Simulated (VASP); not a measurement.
# Li (R-3m) in VASP: single point with PBEsol

Aim: the single point of Li with PBEsol.

Everything below comes from runs of VASP 6.6.1. Logs are shortened: lines on timing, memory, paths and dates and some standing lists are left out, and cuts for length are marked.

**1. The cell of the first run**

It takes space group R-3m (No. 166, trigonal). The conventional cell has a = 3.142 Å, b = 3.142 Å, c = 23.064 Å, α = 90.00°, β = 90.00°, γ = 120.00°. Li (site symmetry -3m) has 12 Li at 3.14 Å within 4.1 Å. Within 4.1 Å of Li (site symmetry 3m) lie 12 Li at 3.13 to 3.14 Å.

**2. Single point, PBEsol (21.91 Å³/atom)**

INCAR

```
SYSTEM = Li
ALGO = Normal
EDIFF = 1E-6
ENCUT = 520
GGA = PS
ISIF = 2
ISMEAR = -1
LASPH = .True.
LCHARG = .False.
LREAL = .False.
LWAVE = .False.
NBANDS = 12
NELM = 100
PREC = Accurate
SIGMA = 0.05
```

KPOINTS

```
k-points
0
Gamma
  12 12 12
  0 0 0
```

POSCAR

```
Li
1.0
    1.5709026077      0.9069610434      7.6881575040
   -1.5709026077      0.9069610434      7.6881575040
    0.0000000000     -1.8139220869      7.6881575040
Li
3
Direct
    0.0000000000      0.0000000000      0.0000000000
    0.2220000000      0.2220000000      0.2220000000
    0.7780000000      0.7780000000      0.7780000000
```

Potentials or basis: VASP PAW PBE potentials, release 64 (Li_sv).

Launch:

```console
$ cat potpaw_PBE.64/Li_sv/POTCAR > POTCAR
$ mpirun -np 1 vasp_std > vasp.out
```

OUTCAR:

```text
SYSTEM = Li
   EDIFF = 1E-6
   ENCUT = 520
   GGA = PS
   ISIF = 2
   ISMEAR = -1
   LASPH = .True.
   LREAL = .False.
   NELM = 100
   PREC = Accurate

 ion  position               nearest neighbor table
   1  0.000  0.000  0.000-
   2  0.222  0.222  0.222-
   3  0.778  0.778  0.778-

  LATTYP: Found a trigonal (rhomboedric) cell.
 ALAT       =     7.8992454794
 COS(alpha) =     0.9209034946

  Lattice vectors:

 A1 = (   1.5709026077,   0.9069610434,   7.6881575040)
 A2 = (  -1.5709026077,   0.9069610434,   7.6881575040)
 A3 = (   0.0000000000,  -1.8139220869,   7.6881575040)

Analysis of symmetry for initial positions (statically):
=====================================================================
 Subroutine PRICEL returns:
 Original cell was already a primitive cell.

 Routine SETGRP: Setting up the symmetry group for a
 trigonal (rhombohedral) supercell.

 Subroutine GETGRP returns: Found 12 space group operations
 (whereof 12 operations were pure point group operations)
 out of a pool of 12 trial point group operations.

The static configuration has the point symmetry D_3d.

Analysis of symmetry for dynamics (positions and initial velocities):
=====================================================================
 Subroutine PRICEL returns:
 Original cell was already a primitive cell.

 Routine SETGRP: Setting up the symmetry group for a
 trigonal (rhombohedral) supercell.

 Subroutine GETGRP returns: Found 12 space group operations
 (whereof 12 operations were pure point group operations)
 out of a pool of 12 trial point group operations.

The dynamic configuration has the point symmetry D_3d.

 Subroutine INISYM returns: Found 12 space group operations
 (whereof 12 operations are pure point group operations),
 and found     1 'primitive' translations

----------------------------------------------------------------------------------------

                                     Primitive cell

  volume of cell :      65.7221

  direct lattice vectors                    reciprocal lattice vectors
     1.570902608  0.906961043  7.688157504     0.318288351  0.183763865  0.043356725
    -1.570902608  0.906961043  7.688157504    -0.318288351  0.183763865  0.043356725
     0.000000000 -1.813922087  7.688157504     0.000000000 -0.367527730  0.043356725

  length of vectors
     7.899245479  7.899245479  7.899245479     0.370076259  0.370076259  0.370076259

  position of ions in fractional coordinates (direct lattice)
     0.000000000  0.000000000  0.000000000
     0.222000000  0.222000000  0.222000000
     0.778000000  0.778000000  0.778000000

  ion indices of the primitive-cell ions
   primitive index   ion index
                 1           1
                 2           2
                 3           3

----------------------------------------------------------------------------------------

 KPOINTS: k-points

Automatic generation of k-mesh.
 Grid dimensions read from file:
 generate k-points for:   12   12   12

 Generating k-lattice:

  Cartesian coordinates                     Fractional coordinates (reciprocal lattice)
     0.026524029  0.015313655  0.003613060     0.083333333 -0.000000000  0.000000000
    -0.026524029  0.015313655  0.003613060    -0.000000000  0.083333333  0.000000000
     0.000000000 -0.030627311  0.003613060     0.000000000  0.000000000  0.083333333

  Length of vectors
     0.030839688  0.030839688  0.030839688

  Shift w.r.t. Gamma in fractional coordinates (k-lattice)
     0.000000000  0.000000000  0.000000000

 Subroutine IBZKPT returns following result:
 ===========================================

 Found    189 irreducible k-points:

 Following reciprocal coordinates:
            Coordinates               Weight
  0.000000  0.000000  0.000000      1.000000
  0.083333  0.000000  0.000000      6.000000
  0.166667  0.000000  0.000000      6.000000
  0.250000  0.000000  0.000000      6.000000
  0.333333  0.000000  0.000000      6.000000
  0.416667  0.000000  0.000000      6.000000
[... 16 lines left out ...]
  0.500000  0.166667  0.000000     12.000000
 -0.416667  0.166667  0.000000     12.000000
 [... further k-points ...]
   k-points           NKPTS =    189   k-points in BZ     NKDIM =    189   number of bands    NBANDS=     12
   number of dos      NEDOS =    301   number of ions     NIONS =      3
   total plane-waves  NPLWV = 216000
   dimension x,y,z NGX =    60 NGY =   60 NGZ =   60
   dimension x,y,z NGXF=   120 NGYF=  120 NGZF=  120
   ions per type =               3
   NGX,Y,Z   is equivalent  to a cutoff of  12.63, 12.63, 12.63 a.u.
   NGXF,Y,Z  is equivalent  to a cutoff of  25.25, 25.25, 25.25 a.u.
 SYSTEM =  Li
   PREC   = accura    normal or accurate (medium, high low for compatibility)
   ISTART =      0    job   : 0-new  1-cont  2-samecut
   ICHARG =      2    charge: 1-file 2-atom 10-const
   ISPIN  =      1    spin polarized calculation?
   LNONCOLLINEAR =      F non collinear calculations
   LSORBIT =      F    spin-orbit coupling
   LASPH  =      T    aspherical Exc in radial PAW
   ENCUT  =  520.0 eV  38.22 Ry    6.18 a.u.  14.69 14.69 14.69*2*pi/ulx,y,z
   NELM   =    100;   NELMIN=  2; NELMDL= -5     # of ELM steps
   EDIFF  = 0.1E-05   stopping-criterion for ELM
   LREAL  =      F    real-space projection
   EDIFFG = 0.1E-04   stopping-criterion for IOM
   NSW    =      0    number of steps for IOM
   IBRION =     -1    ionic relax: 0-MD 1-quasi-New 2-CG
   NFREE  =      0    steps in history (QN), initial steepest desc. (CG)
   ISIF   =      2    stress and relaxation
   ISYM   =      2    0-nonsym 1-usesym 2-fastsym
   POTIM  = 0.5000    time-step for ionic-motion
   TEBEG  =    0.0;   TEEND  =   0.0 temperature during run
   PSTRESS=    0.0 pullay stress
   NELECT =       9.0000    total number of electrons
   NUPDOWN=      -1.0000    fix difference up-down
   EMIN   =  10.00;   EMAX   =-10.00  energy-range for DOS
   EFERMI =   0.00;   METHOD = LEGACY
   ISMEAR =    -1;   SIGMA  =   0.05  broadening in eV -4-tet -1-fermi 0-gaus
   EFERMI_NEDOS =   21; number of points for ismear=-14 and -15
   IALGO  =     38    algorithm
   IMIX   =      4    mixing-type and parameters
     AMIX     =   0.40;   BMIX     =  1.00
     AMIX_MAG =   1.60;   BMIX_MAG =  1.00
  volume/ion in A,a.u.               =      21.91       147.84
  Fermi-wavevector in a.u.,A,eV,Ry     =   0.843824  1.594596  9.687877  0.712039
  Thomas-Fermi vector in A             =   1.958754
   LORBIT       =      0    0 simple, 1 ext, 2 COOP (PROOUT), +10 PAW based schemes
   GGA     = PS    functional components
   LHFCALC =     F    Hartree Fock is set to
   AEXX    =    0.0000 exact exchange contribution
   IVDW    =     0    specifies the selected vdW correction
   LEPSILON=     F    determine dielectric tensor
   LRPA    =     F    only Hartree local field effects (RPA)
 non-spin polarized calculation
  energy-cutoff  :      520.00
  volume of cell :       65.72
 maximum number of plane-waves:      1789
   NGX = 29   NGY = 29   NGZ = 29

 number of electron       9.0000004 magnetization

 Free energy of the ion-electron system (eV)
  ---------------------------------------------------
  ext. energy  EPLUGINS =         0.00000000
  ---------------------------------------------------
  free energy    TOTEN  =        -5.89647346 eV

  energy without entropy =       -5.88499162  energy(sigma->0) =       -5.89073254

 E-fermi :   0.4002     XC(G=0):  -6.8309

 val. band max:        0.3867666127   @ k =  -0.4167   0.0833   0.0833
 cond. band min:       0.4098647225   @ k =  -0.1667   0.1667   0.0833
 fundamental gap:      0.0230981098
 Fermi energy:         0.4002107075

 k-point     1 :       0.0000    0.0000    0.0000
  band No.  band energies     occupation
      1     -45.6310      2.00000
      2     -45.6196      2.00000
      3     -45.6150      2.00000
      4      -3.0345      2.00000
      5      -1.1295      2.00000
      6      -1.1285      2.00000
      7       5.7898      0.00000
      8       5.8151      0.00000
      9      12.5670      0.00000
     10      12.5670      0.00000
     11      12.6995      0.00000
     12      12.6995      0.00000

 k-point     2 :       0.0833    0.0000    0.0000
  band No.  band energies     occupation
      1     -45.6301      2.00000
      2     -45.6190      2.00000
      3     -45.6145      2.00000
      4      -2.9258      2.00000
      5      -1.1172      2.00000
      6      -0.9117      2.00000
      7       5.6419      0.00000
      8       6.0966      0.00000
      9      11.3537      0.00000
     10      11.8140      0.00000
     11      12.0863      0.00000
     12      12.2592      0.00000

 k-point     3 :       0.1667    0.0000    0.0000
  band No.  band energies     occupation
      1     -45.6280      2.00000
      2     -45.6174      2.00000
      3     -45.6132      2.00000
      4      -2.5999      2.00000
      5      -0.8817      2.00000
      6      -0.4641      2.00000
      7       5.5765      0.00000
      8       6.5065      0.00000
      9       9.3699      0.00000
     10      10.3070      0.00000
     11      10.8292      0.00000
     12      11.2853      0.00000
[... 286 lines left out ...]
 k-point    23 :       0.5000    0.1667    0.0000
  band No.  band energies     occupation
      1     -45.6194      2.00000
      2     -45.6105      2.00000
      3     -45.6083      2.00000
      4       0.0276      1.99884
      5       1.0493      0.00000
      6       2.2472      0.00000
      7       3.7740      0.00000
      8       4.7838      0.00000
      9       5.4178      0.00000
     10       6.2049      0.00000
     11       7.2150      0.00000
     12       8.5386      0.00000

 k-point    24 :      -0.4167    0.1667    0.0000
  band No.  band energies     occupation
      1     -45.6187      2.00000
      2     -45.6097      2.00000
      3     -45.6081      2.00000
      4       0.7868      0.00088
      5       1.5265      0.00000
      6       1.8230      0.00000
      7       3.8804      0.00000
      8       4.1044      0.00000
      9       4.7065      0.00000
     10       6.4877      0.00000
     11       6.9969      0.00000
     12       8.5923      0.00000

 [... further k-points ...]

------------------------ aborting loop because EDIFF is reached ----------------------------------------

  FORCE on cell =-STRESS in cart. coord.  units (eV):
  Direction    XX          YY          ZZ          XY          YZ          ZX
  --------------------------------------------------------------------------------------
  -------------------------------------------------------------------------------------
  Total       -0.3919205     -0.3919205     -0.5048493      0.0000000      0.0000000     -0.0000000
  in kB       -9.5542631     -9.5542631    -12.3072473      0.0000000      0.0000000     -0.0000000
  external PRESSURE =     -10.4719245 kB  Pullay stress =       0.0000000 kB

 VOLUME and BASIS-vectors are now :
 -----------------------------------------------------------------------------
  energy-cutoff  :      520.00
  volume of cell :       65.72
      direct lattice vectors                 reciprocal lattice vectors
     1.570902608  0.906961043  7.688157504     0.318288351  0.183763865  0.043356725
    -1.570902608  0.906961043  7.688157504    -0.318288351  0.183763865  0.043356725
     0.000000000 -1.813922087  7.688157504     0.000000000 -0.367527730  0.043356725

 POSITION                                       TOTAL-FORCE (eV/Angst)
 -----------------------------------------------------------------------------------
      0.00000      0.00000      0.00000         0.000000     -0.000000     -0.000000
      0.00000     -0.00000      5.12031        -0.000000     -0.000000      0.008242
      0.00000     -0.00000     17.94416        -0.000000      0.000000     -0.008242
 -----------------------------------------------------------------------------------
    total drift:                               -0.000000     -0.000000      0.000000

  FREE ENERGIE OF THE ION-ELECTRON SYSTEM (eV)
  ---------------------------------------------------
  free  energy   TOTEN  =        -5.8964734605 eV

  energy  without entropy=       -5.8849916242  energy(sigma->0) =       -5.89073254
```

Wall time 18 min (1 thread of Oxide Virtual Turin-like, shared host); peak memory 0.47 GiB.

What came out:

```
Free energy            : -5.8965 eV
Largest force          : 0.008 eV/Å
Band gap on the k mesh : zero (an odd number of electrons rules out a gap without spin polarisation)
```

Forces on the atoms (eV/Å):
```
Li   0.000  0.000  0.000
Li   0.000  0.000  0.008
Li   0.000  0.000 -0.008
```

Caveat: the cutoff is under 1.25 times the usual one of these potentials, so pressure, stress and relaxed cells hold a basis-set (Pulay) error; the PAW data sets were made with another functional, which shifts forces and pressure a little.

The gap in the log of VASP goes by the Fermi energy; the results here count the filled bands.